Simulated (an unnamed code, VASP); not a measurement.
One calculation of RbCl, two programs

```xyz
2
Lattice="0.0000 3.2740 3.2740 3.2740 0.0000 3.2740 3.2740 3.2740 0.0000" Properties=species:S:1:pos:R:3 pbc="T T T"
Rb    0.0000    0.0000    0.0000
Cl    3.2740    3.2740    3.2740
```

Alike in both runs: task single point; functional LDA; k mesh 6 × 6 × 6; occupations gaussian, width 0.1 eV; no spin polarisation.

|  | VASP | unnamed code |
| --- | --- | --- |
| version | VASP 6.6.1 | unnamed code |
| potentials or method | VASP PAW LDA potentials, release 64 (Rb_sv, Cl) | scalar-relativistic, plane waves, PAW |
| plane-wave cutoff (eV) | 500 | 420 |
| valence electrons in the cell | 16 | 16 |

|  | VASP | unnamed code | unnamed code less VASP |
| --- | --- | --- | --- |
| gap on the k mesh at the Fermi level (eV) | 4.60 | 4.60 | -0.007 |
| least direct gap on the mesh (eV) | 4.60 | 4.60 | -0.007 |
| pressure (GPa) | -1.4 | -1.4 | -0.01 |

LDA's correlation is that of Perdew and Zunger in VASP and of Perdew and Wang (1992) in the unnamed code.

How long it took:

|  | VASP | unnamed code |
| --- | --- | --- |
| wall time | not given | 0.91 s |
| run on | 1 core | 1 thread |
| processor | Intel Xeon 8259CL | AMD EPYC 7R43 (Zen 3) |
| launch command | `mpirun -np 1 vasp_std > vasp.out` | `dft run input.yaml --threads 1 --pin off --max-ram 2048MiB --backend cpu --events-out ev --progress --plain --runs-dir out` |

Each time is that of a single run on a host shared with other jobs, which can slow it. A run may also have computed things that aren't shown. The unnamed code was a development build. These times show the scale of the cost.
